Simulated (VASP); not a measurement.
A run of VASP 6.6.1:

The input INCAR:

```
PREC = Accurate ; ENCUT = 600
EDIFF = 1E-6 ; ISMEAR = 0
SIGMA = 0.01 ; LREAL = False
LASPH = True ; NELM = 120
ALGO = Normal ; ISIF = 2
LWAVE = False ; LCHARG = False
NBANDS = 18 ; GGA_COMPAT = False
```

The input KPOINTS:

```
regular mesh
0
Gamma
  8 8 8
```

The input POSCAR:

```
HfO2
1.0
    0.0000000000      2.4447908718      2.4447908718
    2.4447908718      0.0000000000      2.4447908718
    2.4447908718      2.4447908718      0.0000000000
Hf O
1 2
Direct
    0.0000000000      0.0000000000      0.0000000000
    0.2500000000      0.2500000000      0.2500000000
    0.7500000000      0.7500000000      0.7500000000
```

Potentials or basis: VASP PAW LDA potentials, release 64 (Hf_pv, O).

The run is started by

```console
$ cat potpaw_LDA.64/Hf_pv/POTCAR potpaw_LDA.64/O/POTCAR > POTCAR
$ mpirun -np 1 vasp_std > vasp.out
```

Hardware: 1 thread of Intel Xeon 8481C (shared host).

Q: How long does it take, and how much memory?

A: It took 17 s on 1 thread of Intel Xeon 8481C, with other jobs on the host, peak memory 0.15 GiB. Counts: scf iterations 13, k points 29.
